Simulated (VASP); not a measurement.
# C in VASP: a series of runs, part 2 of 2

VASP 6.6.1. The steps go on from the part before.

## (3) Single point, PBE+D3(BJ)

This run uses another cell than the first one.

File INCAR:

```
SYSTEM = C
PREC = Accurate ; ENCUT = 520
EDIFF = 1E-6 ; ISMEAR = 0
SIGMA = 0.1 ; LREAL = .FALSE.
LASPH = .TRUE. ; NELM = 120
ALGO = Normal ; ISIF = 2
LWAVE = .FALSE. ; LCHARG = .FALSE.
LDIPOL = .TRUE. ; IDIPOL = 3
DIPOL = 0.5 0.5 0.500 ; GGA = PE
IVDW = 12 ; NBANDS = 11
GGA_COMPAT = .FALSE. ; NELMDL = -8
```

File KPOINTS:

```
regular mesh
0
G
  21 21 1
  0 0 0
```

File POSCAR:

```
C
1.0
    2.6630000000      0.0000000000      0.0000000000
   -1.3315000000      2.3062256503      0.0000000000
    0.0000000000      0.0000000000     28.0000000000
C
2
Direct
    0.3333333333      0.6666666667      0.5178571429
    0.6666666667      0.3333333333      0.4821428571
```

Potentials or basis: VASP PAW PBE potentials, release 64 (C).

Run with:

```bash
$ cat potpaw_PBE.64/C/POTCAR > POTCAR
$ mpirun -np 1 vasp_std > vasp.out
```

OUTCAR:

```text
SYSTEM = C
   PREC = Accurate
   ENCUT = 520
   EDIFF = 1E-6
   ISMEAR = 0
   LREAL = .FALSE.
   LASPH = .TRUE.
   NELM = 120
   ISIF = 2
   GGA = PE
   IVDW = 12
   NELMDL = -8
 IVDW          = 12

 ion  position               nearest neighbor table
   1  0.333  0.667  0.518-   2 1.83   2 1.83   2 1.83
   2  0.667  0.333  0.482-   1 1.83   1 1.83   1 1.83

  LATTYP: Found a hexagonal cell.
 ALAT       =     2.6630000000
 C/A-ratio  =    10.5144573789

  Lattice vectors:

 A1 = (   2.6630000000,   0.0000000000,   0.0000000000)
 A2 = (  -1.3315000000,   2.3062256503,   0.0000000000)
 A3 = (   0.0000000000,   0.0000000000,  28.0000000000)

Analysis of symmetry for initial positions (statically):
=====================================================================
 Subroutine PRICEL returns:
 Original cell was already a primitive cell.

 Routine SETGRP: Setting up the symmetry group for a
 hexagonal supercell.

 Subroutine GETGRP returns: Found 12 space group operations
 (whereof 12 operations were pure point group operations)
 out of a pool of 24 trial point group operations.

The static configuration has the point symmetry D_3d.

Analysis of symmetry for dynamics (positions and initial velocities):
=====================================================================
 Subroutine PRICEL returns:
 Original cell was already a primitive cell.

 Routine SETGRP: Setting up the symmetry group for a
 hexagonal supercell.

 Subroutine GETGRP returns: Found 12 space group operations
 (whereof 12 operations were pure point group operations)
 out of a pool of 24 trial point group operations.

The dynamic configuration has the point symmetry D_3d.

 Subroutine INISYM returns: Found 12 space group operations
 (whereof 12 operations are pure point group operations),
 and found     1 'primitive' translations

----------------------------------------------------------------------------------------

                                     Primitive cell

  volume of cell :     171.9614

  direct lattice vectors                    reciprocal lattice vectors
     2.663000000  0.000000000  0.000000000     0.375516335  0.216804457  0.000000000
    -1.331500000  2.306225650  0.000000000     0.000000000  0.433608914  0.000000000
     0.000000000  0.000000000 28.000000000     0.000000000  0.000000000  0.035714286

  length of vectors
     2.663000000  2.663000000 28.000000000     0.433608914  0.433608914  0.035714286

  position of ions in fractional coordinates (direct lattice)
     0.333333333  0.666666667  0.517857143
     0.666666667  0.333333333  0.482142857

  ion indices of the primitive-cell ions
   primitive index   ion index
                 1           1
                 2           2

----------------------------------------------------------------------------------------

 KPOINTS: regular mesh

Automatic generation of k-mesh.
 Grid dimensions read from file:
 generate k-points for:   21   21    1

 Generating k-lattice:

  Cartesian coordinates                     Fractional coordinates (reciprocal lattice)
[... 44 lines left out ...]
   total plane-waves  NPLWV =  84000
   dimension x,y,z NGX =    20 NGY =   20 NGZ =  210
   dimension x,y,z NGXF=    40 NGYF=   40 NGZF=  420
   ions per type =               2
   NGX,Y,Z   is equivalent  to a cutoff of  12.49, 12.49, 12.47 a.u.
   NGXF,Y,Z  is equivalent  to a cutoff of  24.97, 24.97, 24.94 a.u.
 SYSTEM =  C
   PREC   = accura    normal or accurate (medium, high low for compatibility)
   ISTART =      0    job   : 0-new  1-cont  2-samecut
   ICHARG =      2    charge: 1-file 2-atom 10-const
   ISPIN  =      1    spin polarized calculation?
   LNONCOLLINEAR =      F non collinear calculations
   LSORBIT =      F    spin-orbit coupling
   LASPH  =      T    aspherical Exc in radial PAW
   ENCUT  =  520.0 eV  38.22 Ry    6.18 a.u.   4.95  4.95 52.06*2*pi/ulx,y,z
   NELM   =    120;   NELMIN=  2; NELMDL= -8     # of ELM steps
   EDIFF  = 0.1E-05   stopping-criterion for ELM
   LREAL  =      F    real-space projection
   EDIFFG = 0.1E-04   stopping-criterion for IOM
   NSW    =      0    number of steps for IOM
   IBRION =     -1    ionic relax: 0-MD 1-quasi-New 2-CG
   NFREE  =      0    steps in history (QN), initial steepest desc. (CG)
   ISIF   =      2    stress and relaxation
   ISYM   =      2    0-nonsym 1-usesym 2-fastsym
   POTIM  = 0.5000    time-step for ionic-motion
   TEBEG  =    0.0;   TEEND  =   0.0 temperature during run
   PSTRESS=    0.0 pullay stress
   NELECT =       8.0000    total number of electrons
   NUPDOWN=      -1.0000    fix difference up-down
   EMIN   =  10.00;   EMAX   =-10.00  energy-range for DOS
   EFERMI =   0.00;   METHOD = LEGACY
   ISMEAR =     0;   SIGMA  =   0.10  broadening in eV -4-tet -1-fermi 0-gaus
   EFERMI_NEDOS =   21; number of points for ismear=-14 and -15
   IALGO  =     38    algorithm
   IMIX   =      4    mixing-type and parameters
     AMIX     =   0.40;   BMIX     =  1.00
     AMIX_MAG =   1.60;   BMIX_MAG =  1.00
  volume/ion in A,a.u.               =      85.98       580.23
  Fermi-wavevector in a.u.,A,eV,Ry     =   0.588791  1.112654  4.716798  0.346675
  Thomas-Fermi vector in A             =   1.636193
   LORBIT       =      0    0 simple, 1 ext, 2 COOP (PROOUT), +10 PAW based schemes
   GGA     = PE    functional components
   LHFCALC =     F    Hartree Fock is set to
   AEXX    =    0.0000 exact exchange contribution
   IVDW    =    12    specifies the selected vdW correction
   LEPSILON=     F    determine dielectric tensor
   LRPA    =     F    only Hartree local field effects (RPA)
 non-spin polarized calculation
 Gauss-broadening in eV      SIGMA  =   0.10
  energy-cutoff  :      520.00
  volume of cell :      171.96
 maximum number of plane-waves:      4707
 NGX is ok and might be reduce to    20

 dipolmoment           0.000000      0.000000      0.000000 electrons x Angstroem

 number of electron       8.0000000 magnetization

 dipolmoment           0.000000      0.000000     -0.000000 electrons x Angstroem

 Free energy of the ion-electron system (eV)
  ---------------------------------------------------
  ext. energy  EPLUGINS =         0.00000000
  ---------------------------------------------------
  free energy    TOTEN  =       -11.20535252 eV

  energy without entropy =      -11.19684500  energy(sigma->0) =      -11.20109876

 E-fermi :  -4.7628     XC(G=0):  -1.6828

 val. band max:       -4.7708870170   @ k =   0.0000   0.0000   0.0000
 cond. band min:      -4.7449437318   @ k =   0.1429   0.0952   0.0000
 fundamental gap:      0.0259432853
 Fermi energy:        -4.7627942259

 k-point     1 :       0.0000    0.0000    0.0000
  band No.  band energies     occupation
      1     -19.7337      2.00000
      2     -10.8514      2.00000
      3      -4.7709      1.09112
      4      -3.1760      0.00000
      5      -3.1760      0.00000
      6       0.7342      0.00000
      7       0.9305      0.00000
      8       1.2082      0.00000
      9       1.4238      0.00000
     10       1.5537      0.00000
     11       1.5538      0.00000
[... 309 lines left out ...]
 k-point    24 :       0.1905    0.0952    0.0000
  band No.  band energies     occupation
      1     -18.3504      2.00000
      2      -9.7703      2.00000
      3      -7.4596      2.00000
      4      -5.2280      2.00000
      5      -4.1049      0.00000
      6       0.7654      0.00000
      7       2.0780      0.00000
      8       2.5396      0.00000
      9       2.7250      0.00000
     10       2.9910      0.00000
     11       3.2193      0.00000

 [... further k-points ...]

------------------------ aborting loop because EDIFF is reached ----------------------------------------

 vacuum level on the upper side and lower side of the slab       (xc-potential included)        -0.009        -0.009

 Edisp (eV)   -0.16370

 E8    (eV) :    -0.0513

  FORCE on cell =-STRESS in cart. coord.  units (eV):
  Direction    XX          YY          ZZ          XY          YZ          ZX
  --------------------------------------------------------------------------------------
  -------------------------------------------------------------------------------------
  Total      -2.99450    -2.99450    -8.31190     0.00000     0.00000     0.00000
  in kB     -27.90001   -27.90001   -77.44262     0.00000     0.00000     0.00000
  external pressure =      -44.41 kB  Pullay stress =        0.00 kB

 VOLUME and BASIS-vectors are now :
 -----------------------------------------------------------------------------
  energy-cutoff  :      520.00
  volume of cell :      171.96
      direct lattice vectors                 reciprocal lattice vectors
     2.663000000  0.000000000  0.000000000     0.375516335  0.216804457  0.000000000
    -1.331500000  2.306225650  0.000000000     0.000000000  0.433608914  0.000000000
     0.000000000  0.000000000 28.000000000     0.000000000  0.000000000  0.035714286

 POSITION                                       TOTAL-FORCE (eV/Angst)
 -----------------------------------------------------------------------------------
     -0.00000      1.53748     14.50000         0.000000     -0.000000     -8.303418
      1.33150      0.76874     13.50000        -0.000000      0.000000      8.303418
 -----------------------------------------------------------------------------------
    total drift:                                0.000000      0.000000      0.000000

  FREE ENERGIE OF THE ION-ELECTRON SYSTEM (eV)
  ---------------------------------------------------
  free  energy   TOTEN  =       -11.3690539344 eV

  energy  without entropy=      -11.3605464104  energy(sigma->0) =      -11.36480017

 vacuum level on the upper side and lower side of the slab         1.006         1.006
```

stdout:

```text
POSCAR found type information on POSCAR C
 POSCAR found :  1 types and       2 ions
 scaLAPACK will be used
 LDA part: xc-table for (Slater+PW92), standard interpolation
 POSCAR, INCAR and KPOINTS ok, starting setup
 FFT: planning ... GRIDC
 FFT: planning ... GRID_SOFT
 FFT: planning ... GRID
 WAVECAR not read
 entering main loop
```

Wall time 4 min (1 thread of Intel Xeon (Emerald Rapids), shared host); peak memory 0.3 GiB.

Results:

| Item | Value |
| --- | --- |
| Free energy | -11.3691 eV |
| Largest force | 8.303 eV/Å |
| Band gap on the k mesh | zero (bands 4 and 5 overlap by 2.31 eV) |
| Dispersion energy per atom | -0.082 eV |

Forces in eV/Å, atoms in the order of the input:
```
C    0.000  0.000 -8.303
C    0.000  0.000  8.303
```

## (4) Single point, PBE+D3(BJ)

This run uses another cell than the first one.

File INCAR:

```
SYSTEM = C
PREC = Accurate ; ENCUT = 520
EDIFF = 1E-6 ; ISMEAR = 0
SIGMA = 0.1 ; LREAL = .False.
LASPH = .True. ; NELM = 120
ALGO = Normal ; ISIF = 2
LWAVE = .False. ; LCHARG = .False.
LDIPOL = .True. ; IDIPOL = 3
DIPOL = 0.5 0.5 0.500 ; GGA = PE
IVDW = 12 ; NBANDS = 11
GGA_COMPAT = .False. ; NELMDL = -8
```

File KPOINTS:

```
Automatic mesh
0
Gamma
  21 21 1
  0 0 0
```

File POSCAR:

```
C
1.0
    2.2830000000      0.0000000000      0.0000000000
   -1.1415000000      1.9771359968      0.0000000000
    0.0000000000      0.0000000000     28.0000000000
C
2
Direct
    0.3333333333      0.6666666667      0.5076607143
    0.6666666667      0.3333333333      0.4923392857
```

Run with:

```bash
$ cat potpaw_PBE.64/C/POTCAR > POTCAR
$ mpirun -np 1 vasp_std > vasp.out
```

It took 2.6 min on 1 thread of Intel Xeon (Emerald Rapids), shared host; peak memory 0.26 GiB.

The run converged. Its results:

```yaml
Free_energy: -16.2466 eV
Largest_force: 7.149 eV/Å
Band_gap_on_the_k_mesh: zero (filled and empty bands touch)
Dispersion_energy_per_atom: -0.080 eV
```

Forces in eV/Å, atoms in the order of the input:
```
C    0.000  0.000 -7.149
C    0.000  0.000  7.149
```

Levels at points of the mesh, in eV from the Fermi level:
```
           k point  band 2  band 3  band 4  band 5  band 6  band 7
(0.00, 0.00, 0.00)   -8.60   -0.70   -0.70    1.49    3.60    3.81
```

## (5) Single point, PBE+D3(BJ)

This run uses another cell than the first one.

File INCAR:

```
SYSTEM = C
PREC     = Accurate       ! precision mode
ENCUT    = 520            ! plane-wave cutoff, eV
EDIFF    = 1E-6           ! SCF threshold, eV
ISMEAR   = 0              ! smearing method
SIGMA    = 0.1            ! smearing width, eV
LREAL    = .FALSE.        ! projectors in reciprocal space
LASPH    = .TRUE.         ! aspherical terms in the spheres
NELM     = 120            ! most SCF steps
ALGO     = Normal         ! electronic algorithm
ISIF     = 2              ! what is computed and relaxed
LWAVE    = .FALSE.        ! write WAVECAR
LCHARG   = .FALSE.        ! write CHGCAR
LDIPOL   = .TRUE.       
IDIPOL   = 3            
DIPOL    = 0.5 0.5 0.500
GGA      = PE             ! functional
IVDW     = 12             ! dispersion correction
NBANDS   = 11             ! bands
GGA_COMPAT= .FALSE.      
NELMDL   = -8
```

File KPOINTS:

```
Automatic mesh
0
G
  21 21 1
  0 0 0
```

File POSCAR:

```
C
1.0
    2.4090000000      0.0000000000      0.0000000000
   -1.2045000000      2.0862551977      0.0000000000
    0.0000000000      0.0000000000     28.0000000000
C
2
Direct
    0.3333333333      0.6666666667      0.5076607143
    0.6666666667      0.3333333333      0.4923392857
```

Run with:

```bash
$ cat potpaw_PBE.64/C/POTCAR > POTCAR
$ mpirun -np 1 vasp_std > vasp.out
```

Wall time 2.4 min (1 thread of Intel Xeon 8481C, shared host); peak memory 0.27 GiB.

Results (log left out):

```yaml
Free_energy: -16.9877 eV
Largest_force: 7.401 eV/Å
Band_gap_on_the_k_mesh: zero (filled and empty bands touch)
Dispersion_energy_per_atom: -0.088 eV
```

Forces in eV/Å, atoms in the order of the input:
```
C    0.000  0.000 -7.401
C    0.000  0.000  7.401
```

Levels at points of the mesh, in eV from the Fermi level:
```
           k point  band 2  band 3  band 4  band 5  band 6  band 7
(0.00, 0.00, 0.00)   -7.43   -1.06   -1.06    2.18    4.21    4.40
```

## (6) Single point, PBE+D3(BJ)

This run uses another cell than the first one.

File INCAR:

```
SYSTEM = C
PREC = Accurate
ENCUT = 520
EDIFF = 1E-6
ISMEAR = 0
SIGMA = 0.1
LREAL = .False.
LASPH = .True.
NELM = 120
ALGO = Normal
ISIF = 2
LWAVE = .False.
LCHARG = .False.
LDIPOL = .True.
IDIPOL = 3
DIPOL = 0.5 0.5 0.500
GGA = PE
IVDW = 12
NBANDS = 11
GGA_COMPAT = .False.
NELMDL = -8
```

File KPOINTS:

```
regular mesh
0
Gamma
  21 21 1
  0 0 0
```

File POSCAR:

```
C
1.0
    2.4730000000      0.0000000000      0.0000000000
   -1.2365000000      2.1416808236      0.0000000000
    0.0000000000      0.0000000000     28.0000000000
C
2
Direct
    0.3333333333      0.6666666667      0.5051071429
    0.6666666667      0.3333333333      0.4948928571
```

Potentials or basis: VASP PAW PBE potentials, release 64 (C).

Run with:

```bash
$ cat potpaw_PBE.64/C/POTCAR > POTCAR
$ mpirun -np 1 vasp_std > vasp.out
```

Wall time 77 s (1 thread of Intel Xeon 8481C, shared host); peak memory 0.27 GiB.

The run converged. Its results:

```
Free energy                : -17.9376 eV
Largest force              : 4.849 eV/Å
Band gap on the k mesh     : zero (filled and empty bands touch)
Dispersion energy per atom : -0.088 eV
```

Forces in eV/Å, atoms in the order of the input:
```
C    0.000  0.000 -4.849
C    0.000  0.000  4.849
```

Levels at points of the mesh, in eV from the Fermi level:
| k point | band 2 | band 3 | band 4 | band 5 | band 6 | band 7 |
| --- | --- | --- | --- | --- | --- | --- |
| (0.00, 0.00, 0.00) | -7.23 | -2.19 | -2.19 | 2.99 | 4.26 | 4.49 |

## (7) Overview

```csv
cell,gap on the mesh (eV),largest force (eV/Å)
"a = 2.346, b = 2.346, c = 28.000 Å, angles 90.0, 90.0, 120.0°, 2 atoms, atomic positions A",none,8.37
"a = 2.663, b = 2.663, c = 28.000 Å, angles 90.0, 90.0, 120.0°, 2 atoms, atomic positions B",none,8.30
"a = 2.283, b = 2.283, c = 28.000 Å, angles 90.0, 90.0, 120.0°, 2 atoms, atomic positions C",none,7.15
"a = 2.409, b = 2.409, c = 28.000 Å, angles 90.0, 90.0, 120.0°, 2 atoms, atomic positions C",none,7.40
"a = 2.473, b = 2.473, c = 28.000 Å, angles 90.0, 90.0, 120.0°, 2 atoms, atomic positions D",none,4.85
```

Alike in all rows: task single point; level PBE+D3(BJ); potentials or basis VASP PAW PBE potentials, release 64 (C); no spin polarisation; k mesh 21 × 21 × 1; cutoff (eV) 520; smearing gaussian 0.1 eV.

Total energies depend on the potentials used, so only differences within one code and one set of settings carry meaning.

The gap in the log of VASP goes by the Fermi energy; the results here count the filled bands.